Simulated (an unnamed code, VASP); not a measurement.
## MgO: VASP beside the unnamed code

Contents of POSCAR:

```
MgO
1.0
    0.0000000000      2.1652324379      2.0667334819
    2.1652324379      0.0000000000      2.0667334819
    2.1652324379      2.1652324379      0.0000000000
Mg O
1 1
Direct
    0.0000000000      0.0000000000      0.0000000000
    0.5000000000      0.5000000000      0.5000000000
```

The input INCAR.step1:

```
SYSTEM = MgO
ALGO = Normal
EDIFF = 1E-5
ENCUT = 920
GGA = PE
GGA_COMPAT = .FALSE.
ISMEAR = 0
LASPH = .TRUE.
LCHARG = .FALSE.
LREAL = .FALSE.
LWAVE = .TRUE.
NBANDS = 15
NELM = 120
PREC = Accurate
SIGMA = 0.01
```

File INCAR.step2:

```
SYSTEM = MgO
ALGO = Normal
EDIFF = 1E-6
ENCUT = 920
GGA_COMPAT = .FALSE.
ISIF = 2
ISMEAR = 0
ISTART = 1
LASPH = .TRUE.
LCHARG = .FALSE.
LMIXTAU = .TRUE.
LREAL = .FALSE.
LWAVE = .FALSE.
METAGGA = R2SCAN
NBANDS = 15
NELM = 120
PREC = Accurate
SIGMA = 0.01
```

The input KPOINTS:

```
k-points
0
G
  10 10 10
  0 0 0
```

Input for the unnamed code:

```yaml
crystal:
  lattice:
    - [0.0, 2.1652324379, 2.0667334819]
    - [2.1652324379, 0.0, 2.0667334819]
    - [2.1652324379, 2.1652324379, 0.0]
  atoms:
    - { symbol: Mg, position: [0.0, 0.0, 0.0] }
    - { symbol: O, position: [0.5, 0.5, 0.5] }
kpoints:
  mp_grid: { grid: [10, 10, 10] }
  band_path:
    path:
      - [0.0, 0.0, 0.0]
      - [0.5, 0.0, 0.5]
      - [0.625, 0.25, 0.625]
      - [0.375, 0.375, 0.75]
      - [0.5, 0.5, 0.5]
      - [0.5, 0.25, 0.75]
    npoints: 1
hamiltonian:
  xc: r2scan
scf:
  occupations: { method: fixed }
  n_extra_bands: 4
output:
  forces: true
  stress: true
  eigenvalues: true
```

Change from the starting cell: epitaxial_xy strain +3.0%.

Alike in both runs: task single point; functional r2SCAN; k mesh 10 × 10 × 10; no spin polarisation.

|  | VASP | unnamed code |
| --- | --- | --- |
| version | VASP 6.6.1 | unnamed code |
| potentials or method | VASP PAW PBE potentials, release 64 (Mg_sv, O) | plane waves, PAW |
| plane-wave cutoff (eV) | 920 | 500 |
| occupations | gaussian, width 0.01 eV | fixed |
| valence electrons in the cell | 16 | 16 |

The unnamed code gave:

* gap on the k mesh at the Fermi level (eV): 5.22
* pressure (GPa): -5.8
* traceless stress, the component that is largest in VASP (GPa): 5.75

Problem. What did VASP give for the same quantities?

Solution. gap on the k mesh at the Fermi level (eV): 5.23; pressure (GPa): -5.1; traceless stress, the component that is largest in VASP (GPa): 5.85.

VASP's potentials were made for PBE, not for r2SCAN.

Run times:

|  | VASP | unnamed code |
| --- | --- | --- |
| wall time | not given | 1.5 s |
| run on | 1 core | 2 threads |
| processor | Intel Xeon Platinum 8488C (Sapphire Rapids) | AMD EPYC 7R13 (Zen 3) |
| launch command | `mpirun -np 1 vasp_std > vasp.out` | `dft run input.yaml --threads 2 --pin off --max-ram 20275MiB --backend cpu --events-out ev --progress --plain --runs-dir out` |

Each run was timed once on a shared host, so it is rough. A run may also have computed things that aren't shown. The unnamed code was a development build.
